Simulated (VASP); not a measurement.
A run of VASP 6.6.1 is set up as follows.

INCAR

```
SYSTEM = HfN
ALGO     = Normal         ! electronic algorithm
EDIFF    = 1E-6           ! SCF threshold, eV
ENCUT    = 520            ! plane-wave cutoff, eV
GGA      = PS             ! functional
ISIF     = 2              ! what is computed and relaxed
ISMEAR   = 0              ! smearing method
LASPH    = .True.         ! aspherical terms in the spheres
LCHARG   = .False.        ! write CHGCAR
LREAL    = .False.        ! projectors in reciprocal space
LWAVE    = .False.        ! write WAVECAR
NBANDS   = 14             ! bands
NELM     = 60             ! most SCF steps
PREC     = Accurate       ! precision mode
SIGMA    = 0.15           ! smearing width, eV
```

The input KPOINTS:

```
k-points
0
Gamma
  22 22 22
  0 0 0
```

POSCAR

```
HfN
1.0
    0.0000000000      2.5065401481      2.3605281007
    2.5065401481      0.0000000000      2.3605281007
    2.5065401481      2.5065401481      0.0000000000
Hf N
1 1
Direct
    0.0000000000      0.0000000000      0.0000000000
    0.7500000000      0.7500000000      0.7500000000
```

Potentials or basis: VASP PAW PBE potentials, release 64 (Hf_pv, N).

Command:

```console
$ cat potpaw_PBE.64/Hf_pv/POTCAR potpaw_PBE.64/N/POTCAR > POTCAR
$ mpirun -np 1 vasp_std > vasp.out
```

Problem. Predict the band gap on the k mesh.

Solution. Zero (an odd number of electrons rules out a gap without spin polarisation).

Problem. What does it give for the pressure?

Solution. -6.6 GPa.

Stress tensor (GPa, compression positive):
```
-9.34  0.00  0.00
 0.00 -9.34  0.00
 0.00  0.00 -1.08
```

Caveat: the cell differs from its parent crystal (strain +0.030 along x and y, -0.030 along z); the stress differs along the axes, from -9 to -1 GPa; the PAW data sets were made with another functional, which shifts forces and pressure a little; spin-orbit coupling is left out, which moves the levels of the heavy elements; an odd number of electrons without spin polarisation forces a metal; a magnetic or distorted state may lie lower.

Timing: the PBEsol single point behind this (2 atoms in its input) took 2.6 min of wall time on one MPI rank of Intel Xeon 6975P-C (Granite Rapids). The host was shared with other jobs.
